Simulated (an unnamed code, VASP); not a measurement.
One calculation of Zr18HO36F, two programs

```
CELL_PARAMETERS angstrom
10.79752 0.00000 0.00000
5.39876 9.35093 0.00000
0.00000 0.00000 19.90807
ATOMIC_POSITIONS crystal
Zr 0.88889 0.22222 0.16248
Zr 0.22222 0.22222 0.16248
Zr 0.55556 0.22222 0.16248
Zr 0.88889 0.55556 0.16248
Zr 0.22222 0.55556 0.16248
Zr 0.55556 0.55556 0.16248
Zr 0.88889 0.88889 0.16248
Zr 0.22222 0.88889 0.16248
Zr 0.55556 0.88889 0.16248
Zr 0.99995 0.99930 0.30532
Zr 0.33309 0.99976 0.30530
Zr 0.66672 0.00038 0.30506
Zr 0.00065 0.33368 0.30526
Zr 0.33370 0.33341 0.30506
Zr 0.66792 0.33460 0.30673
Zr 0.99975 0.66644 0.30507
Zr 0.33261 0.66663 0.30532
Zr 0.66700 0.66732 0.30526
O 0.11079 0.44412 0.34509
O 0.44039 0.44466 0.34520
O 0.77999 0.44666 0.34318
O 0.11126 0.77792 0.34530
O 0.44429 0.77822 0.34486
O 0.77746 0.77745 0.34509
O 0.11155 0.11095 0.34486
O 0.44499 0.11165 0.34557
O 0.77801 0.10705 0.34520
O 0.00000 0.00000 0.19938
O 0.33333 0.00000 0.19938
O 0.66667 0.00000 0.19938
O 0.00000 0.33333 0.19938
O 0.33333 0.33333 0.19938
O 0.66667 0.33333 0.19938
O 0.00000 0.66667 0.19938
O 0.33333 0.66667 0.19938
O 0.66667 0.66667 0.19938
O 0.88794 0.22176 0.26864
O 0.22275 0.22187 0.26781
O 0.55614 0.22281 0.26820
O 0.88974 0.55641 0.26742
O 0.22123 0.55616 0.26771
O 0.55509 0.55461 0.26864
O 0.88949 0.88789 0.26771
O 0.22206 0.88873 0.26795
O 0.55520 0.88942 0.26781
O 0.77778 0.77778 0.12558
O 0.11111 0.77778 0.12558
O 0.44444 0.77778 0.12558
O 0.77778 0.11111 0.12558
O 0.11111 0.11111 0.12558
O 0.44444 0.11111 0.12558
O 0.77778 0.44444 0.12558
O 0.11111 0.44444 0.12558
O 0.44444 0.44444 0.12558
F 0.67039 0.33705 0.43884
H 0.62144 0.28811 0.44905
```

Alike in both runs: task single point; functional revPBE; dispersion D3(BJ); k mesh 1 × 1 × 1; occupations gaussian, width 0.03 eV; no spin polarisation.

|  | VASP | unnamed code |
| --- | --- | --- |
| version | VASP 6.6.1 | unnamed code |
| potentials or method | VASP PAW PBE potentials, release 64 (Zr_sv, O, F, H) | scalar-relativistic, plane waves, PAW |
| plane-wave cutoff (eV) | 520 | 420 |
| valence electrons in the cell | 440 | 440 |

|  | VASP | unnamed code | unnamed code less VASP |
| --- | --- | --- | --- |
| rms of the force components (eV/Å) | 0.177 | 0.177 | -0.0005 |

VASP's potentials were made for PBE, not for revPBE. Atom by atom the forces differ by 0.034 eV/Å (rms over components). The unnamed code's warnings: near symmetry operation missed by atoms.

How long it took:

- unnamed code: 5.2 s of wall time on 1 NVIDIA H100 GPU, with 4 threads of an AMD EPYC 7R13 (Zen 3).

Each time is that of a single run on a shared host, so it is rough. A time includes anything else that the run computed. The unnamed code was a development build.
